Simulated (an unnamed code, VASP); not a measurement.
# Two plane-wave programs on SnO

```xyz
4
Lattice="3.7547 0.0000 0.0000 0.0000 3.7547 0.0000 0.0000 0.0000 4.7108" Properties=species:S:1:pos:R:3 pbc="T T T"
Sn    0.0000    1.8773    1.1573
Sn    1.8773    0.0000    3.5535
O     1.8773    1.8773    0.0000
O     0.0000    0.0000    0.0000
```

Change from the starting cell: hydrostatic strain -1.0%.

Alike in both runs: task single point; functional PBE; k mesh 6 × 6 × 6; occupations fermi-dirac, width 0.02 eV; no spin polarisation.

|  | VASP | unnamed code |
| --- | --- | --- |
| version | VASP 6.6.1 | unnamed code |
| potentials or method | VASP PAW PBE potentials, release 64 (Sn_d, O_h) | plane waves, PAW |
| plane-wave cutoff (eV) | 1340 | 420 |
| valence electrons in the cell | 40 | 40 |

VASP gave:

| Property | Result |
| --- | --- |
| pressure (GPa) | 7.5 |
| traceless stress, the component that is largest in VASP (GPa) | -1.49 |
| rms of the force components (eV/Å) | 0.234 |

Q: Which values does the unnamed code return?

A: Pressure (GPa): 7.3; traceless stress, the component that is largest in VASP (GPa): -1.53; rms of the force components (eV/Å): 0.200.

Atom by atom the forces differ by 0.034 eV/Å (rms over components).

Cost of the runs:

- unnamed code: 1.5 s of wall time on 2 threads of an AMD EPYC 7R13 (Zen 3), started by `dft run input.yaml --threads 2 --pin off --max-ram 20275MiB --backend cpu --events-out ev --progress --plain --runs-dir out`.

Each run was timed once on a host shared with other jobs, which can slow it. A run may also have computed things that aren't shown. The unnamed code was a development build. These times show the scale of the cost.
